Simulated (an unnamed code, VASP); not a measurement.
## Two plane-wave programs on Ti8Al24O

The input INCAR:

```
SYSTEM = Ti8Al24O
PREC = Accurate ; ENCUT = 520
EDIFF = 1E-7 ; ISMEAR = 1
SIGMA = 0.1 ; LREAL = Auto
LASPH = .True. ; NELM = 80
ALGO = Normal ; ISIF = 2
LWAVE = .False. ; LCHARG = .True.
GGA = PE ; LELF = .True.
LVHAR = .True. ; NBANDS = 109
```

The input KPOINTS:

```
regular mesh
0
Gamma
  3 3 3
  0 0 0
```

File POSCAR:

```
Ti8Al24O
1.0
    7.6895028900      0.0000000000      0.0000000000
    0.0000000000      7.6895028900      0.0000000000
    0.0000000000      0.0000000000      8.6237151300
Ti Al O
8 24 1
Direct
   -0.0001812200     -0.0046429200     -0.0003649300
    0.2475068100      0.2500335300      0.5016246200
   -0.0001827800      0.5046696700     -0.0003662600
    0.2499226200      0.7500284500      0.4958134600
    0.4998028700      0.0169595300      0.0000573000
    0.7521111700      0.2500311500      0.5016158200
    0.4998071800      0.4830565100      0.0000320400
    0.7497063800      0.7500279400      0.4958034400
   -0.0001923400     -0.0002498800      0.4983540500
    0.2426909900      0.2500140600     -0.0008468700
   -0.0001905500      0.2500271700      0.2524015200
    0.2501047300      0.0002817300      0.7485387300
   -0.0001918900      0.2500153400      0.7485625900
    0.2460392500      0.0049058900      0.2534561100
   -0.0001925600      0.5003048000      0.4983606800
    0.2528161700      0.7500077200     -0.0149052600
   -0.0001679000      0.7500082600      0.2470945300
    0.2501032000      0.4997708200      0.7485338700
   -0.0002009800      0.7500121200      0.7422416000
    0.2460383700      0.4951608600      0.2534349000
    0.4998138400      0.0052796800      0.4994708000
    0.7569277300      0.2500135800     -0.0008489600
    0.4998100600      0.2500382600      0.2515942600
    0.7495138400      0.0002995000      0.7485215400
    0.4998057500      0.2499976600      0.7485179200
    0.7535712200      0.0049109300      0.2534485700
    0.4998126200      0.4947853000      0.4994466300
    0.7468556700      0.7500090100     -0.0149265500
    0.4998044100      0.7500484200      0.2784457400
    0.7495144100      0.4997478400      0.7485117400
    0.4998301600      0.7500385000      0.7331623500
    0.7535746600      0.4951560600      0.2534316300
    0.4998988000      0.7500034600      0.0644273800
```

Input for the unnamed code:

```yaml
crystal:
  lattice:
    - [7.68950289, 0.0, 0.0]
    - [0.0, 7.68950289, 0.0]
    - [0.0, 0.0, 8.62371513]
  atoms:
    - { symbol: Ti, position: [-0.00018122, -0.00464292, -0.00036493] }
    - { symbol: Ti, position: [0.24750681, 0.25003353, 0.50162462] }
    - { symbol: Al, position: [-0.00019234, -0.00024988, 0.49835405] }
    - { symbol: Al, position: [0.24269099, 0.25001406, -0.00084687] }
    - { symbol: Al, position: [-0.00019055, 0.25002717, 0.25240152] }
    - { symbol: Al, position: [0.25010473, 0.00028173, 0.74853873] }
    - { symbol: Al, position: [-0.00019189, 0.25001534, 0.74856259] }
    - { symbol: Al, position: [0.24603925, 0.00490589, 0.25345611] }
    - { symbol: Ti, position: [-0.00018278, 0.50466967, -0.00036626] }
    - { symbol: Ti, position: [0.24992262, 0.75002845, 0.49581346] }
    - { symbol: Al, position: [-0.00019256, 0.5003048, 0.49836068] }
    - { symbol: Al, position: [0.25281617, 0.75000772, -0.01490526] }
    - { symbol: Al, position: [-0.0001679, 0.75000826, 0.24709453] }
    - { symbol: Al, position: [0.2501032, 0.49977082, 0.74853387] }
    - { symbol: Al, position: [-0.00020098, 0.75001212, 0.7422416] }
    - { symbol: Al, position: [0.24603837, 0.49516086, 0.2534349] }
    - { symbol: Ti, position: [0.49980287, 0.01695953, 5.73e-05] }
    - { symbol: Ti, position: [0.75211117, 0.25003115, 0.50161582] }
    - { symbol: Al, position: [0.49981384, 0.00527968, 0.4994708] }
    - { symbol: Al, position: [0.75692773, 0.25001358, -0.00084896] }
    - { symbol: Al, position: [0.49981006, 0.25003826, 0.25159426] }
    - { symbol: Al, position: [0.74951384, 0.0002995, 0.74852154] }
    - { symbol: Al, position: [0.49980575, 0.24999766, 0.74851792] }
    - { symbol: Al, position: [0.75357122, 0.00491093, 0.25344857] }
    - { symbol: Ti, position: [0.49980718, 0.48305651, 3.204e-05] }
    - { symbol: Ti, position: [0.74970638, 0.75002794, 0.49580344] }
    - { symbol: Al, position: [0.49981262, 0.4947853, 0.49944663] }
    - { symbol: Al, position: [0.74685567, 0.75000901, -0.01492655] }
    - { symbol: Al, position: [0.49980441, 0.75004842, 0.27844574] }
    - { symbol: Al, position: [0.74951441, 0.49974784, 0.74851174] }
    - { symbol: Al, position: [0.49983016, 0.7500385, 0.73316235] }
    - { symbol: Al, position: [0.75357466, 0.49515606, 0.25343163] }
    - { symbol: O, position: [0.4998988, 0.75000346, 0.06442738] }
basis:
  ecutwfc: 420
  xc_grid: 2
hamiltonian:
  xc: pbe
  pseudopotentials: { kind: paw, paw: { folder: soft_1 } }
kpoints:
  mp_grid: { grid: [3, 3, 3] }
scf:
  occupations: { method: methfessel_paxton, width: 0.1 }
  max_iter: 160
output:
  forces: true
  eigenvalues: true
checkpoint:
  write: "../q0.start.mesh.run"
  compress: false
  write_wavefunctions: false
  write_every: 100000
```

Alike in both runs: task single point; functional PBE; k mesh 3 × 3 × 3; occupations methfessel-paxton of order 1, width 0.1 eV; no spin polarisation.

|  | VASP | unnamed code |
| --- | --- | --- |
| version | VASP 6.6.1 | unnamed code |
| potentials or method | VASP PAW PBE potentials, release 64 (Ti_sv, Al, O) | plane-wave PAW DFT |
| plane-wave cutoff (eV) | 520 | 420 |
| valence electrons in the cell | 174 | 174 |

|  | VASP | unnamed code | unnamed code less VASP |
| --- | --- | --- | --- |
| rms of the force components (eV/Å) | 0.020 | 0.020 | +0.0004 |

With one functional, cell and mesh, what is left measures potentials, basis and numerics.

How long it took:

- unnamed code: 17 s of wall time on 8 threads of an Arm Neoverse V2, started by `dft run input.yaml --threads 8 --pin off --max-ram 19783MiB --backend cpu --events-out ev --progress --plain --runs-dir out`.

Each time is that of a single run on a host shared with other jobs, which can slow it. A run may also have computed things that aren't shown. The unnamed code was a development build. These times show the scale of the cost.
